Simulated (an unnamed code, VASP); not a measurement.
## BP in VASP and in the unnamed code

Contents of POSCAR:

```
BP
1.0
    0.0000000000      2.2683155811      2.2683155811
    2.2683155811      0.0000000000      2.2683155811
    2.2683155811      2.2683155811      0.0000000000
B P
1 1
Direct
    0.0000000000      0.0000000000      0.0000000000
    0.2500000000      0.2500000000      0.2500000000
```

The input INCAR.step1:

```
SYSTEM = BP
PREC = Accurate ; ENCUT = 1000
EDIFF = 1E-5 ; ISMEAR = 0
SIGMA = 0.01 ; LREAL = .False.
LASPH = .True. ; NELM = 120
ALGO = Normal ; ISIF = 2
LWAVE = .True. ; LCHARG = .False.
NBANDS = 11 ; GGA = PE
GGA_COMPAT = .False.
```

INCAR.step2

```
SYSTEM = BP
PREC = Accurate ; ENCUT = 1000
EDIFF = 1E-6 ; ISMEAR = 0
SIGMA = 0.01 ; LREAL = .False.
LASPH = .True. ; NELM = 120
ALGO = Normal ; ISIF = 2
LWAVE = .False. ; LCHARG = .False.
GGA = PE ; LHFCALC = .True.
AEXX = 1.0 ; ALDAC = 0.0
AGGAC = 0.0 ; PRECFOCK = Normal
NBANDS = 11 ; ISTART = 1
GGA_COMPAT = .False.
```

Contents of KPOINTS:

```
Automatic mesh
0
Gamma
  6 6 6
  0 0 0
```

Input for the unnamed code:

```yaml
crystal:
  lattice:
    - [0.0, 2.2683155811, 2.2683155811]
    - [2.2683155811, 0.0, 2.2683155811]
    - [2.2683155811, 2.2683155811, 0.0]
  atoms:
    - { symbol: B, position: [0.0, 0.0, 0.0] }
    - { symbol: P, position: [0.25, 0.25, 0.25] }
kpoints:
  mp_grid: { grid: [6, 6, 6] }
  band_path:
    path:
      - [0.0, 0.0, 0.0]
      - [-0.5, -0.5, 0.0]
      - [-0.375, -0.375, 0.25]
      - [-0.375, 0.0, 0.375]
      - [0.0, 0.0, 0.5]
      - [-0.5, -0.25, 0.25]
      - [0.0, 0.4, 0.4]
    npoints: 1
hamiltonian:
  xc: hf
scf:
  occupations: { method: fixed }
  n_extra_bands: 4
output:
  forces: true
  stress: true
  eigenvalues: true
```

Alike in both runs: task single point; functional HF; k mesh 6 × 6 × 6; no spin polarisation.

|  | VASP | unnamed code |
| --- | --- | --- |
| version | VASP 6.6.1 | unnamed code |
| potentials or method | VASP PAW PBE potentials, release 64 (B_h, P) | plane waves, PAW |
| plane-wave cutoff (eV) | 1000 | 420 |
| occupations | gaussian, width 0.01 eV | fixed |
| valence electrons in the cell | 8 | 8 |

The unnamed code gave:

| Item | Value |
| --- | --- |
| gap on the k mesh at the Fermi level (eV) | 7.99 |

**Question.** What did VASP give for the same quantities?

**Answer.** gap on the k mesh at the Fermi level (eV): 8.09.

VASP's potentials were made for PBE, not for HF. The unnamed code's warnings: stress exchange threshold loose, stress scf threshold loose.

Run times:

|  | VASP | unnamed code |
| --- | --- | --- |
| wall time | not given | 24 s |
| run on | 1 core | 1 thread |
| processor | Intel Xeon Platinum 8259CL (Skylake/Cascade Lake) | not recorded |
| launch command | `mpirun -np 1 vasp_std > vasp.out` | `dft run input.yaml --threads 1 --pin off --max-ram 2304MiB --backend cpu --events-out ev --progress --plain --runs-dir out` |

Each run was timed once on a shared host, so it is rough. A run may also have computed things that aren't shown. The unnamed code was a development build.
